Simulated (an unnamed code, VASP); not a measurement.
CaInC6N6: VASP beside the unnamed code

```
Ca In C N
1.0
     0.00000    5.38100    5.38100
     5.38100    0.00000    5.38100
     5.38100    5.38100    0.00000
Ca In C N
1 1 6 6
Cartesian
  5.3810 5.3810 5.3810
  0.0000 0.0000 0.0000
  2.0010 5.3810 5.3810
  5.3810 2.0010 5.3810
  5.3810 5.3810 2.0010
  8.7610 5.3810 5.3810
  5.3810 8.7610 5.3810
  5.3810 5.3810 8.7610
  3.1710 5.3810 5.3810
  5.3810 3.1710 5.3810
  5.3810 5.3810 3.1710
  7.5910 5.3810 5.3810
  5.3810 7.5910 5.3810
  5.3810 5.3810 7.5910
```

Alike in both runs: task relaxation of cell and atoms; functional PBE; k mesh 4 × 4 × 4; occupations gaussian, width 0.1 eV; no spin polarisation.

|  | VASP | unnamed code |
| --- | --- | --- |
| version | VASP 6.6.1 | unnamed code |
| potentials or method | VASP PAW PBE potentials, release 64 (Ca_sv, In_d, C, N), cutoff 600 eV | scalar-relativistic, plane waves, PAW |
| valence electrons in the cell | 77 | 77 |

|  | VASP | unnamed code | unnamed code less VASP |
| --- | --- | --- | --- |
| gap on the k mesh at the Fermi level, each at its own relaxed structure (eV) | none | none | - |
| relaxed volume (Å³/atom) | 29.58 | 29.56 | -0.018 |
| relaxed length of the cell vector where the two differ most in proportion (Å) | 8.367 | 8.365 | -0.0017 |

A gap of «none» marks a metal or a gap that the smearing closes.

Noted on VASP's run: the standard files for N, O and F lose accuracy on very short bonds; the volume moved by over 15 %.

Cost of the runs:

|  | VASP | unnamed code |
| --- | --- | --- |
| wall time | not given | 76 s |
| run on | 1 core | 1 thread |
| processor | Intel Xeon 6975P-C (Granite Rapids) | Intel Xeon Platinum 8488C (Sapphire Rapids) |
| launch command | `mpirun -np 1 vasp_std > vasp.out` | `dft run input.yaml --threads 1 --pin off --max-ram 2560MiB --backend cpu --events-out ev --progress --plain --runs-dir out` |

Each time is that of a single run on a shared host, so it is rough. The unnamed code's time covers its whole relaxation, of 9 steps. The unnamed code was a development build. These times show the scale of the cost.
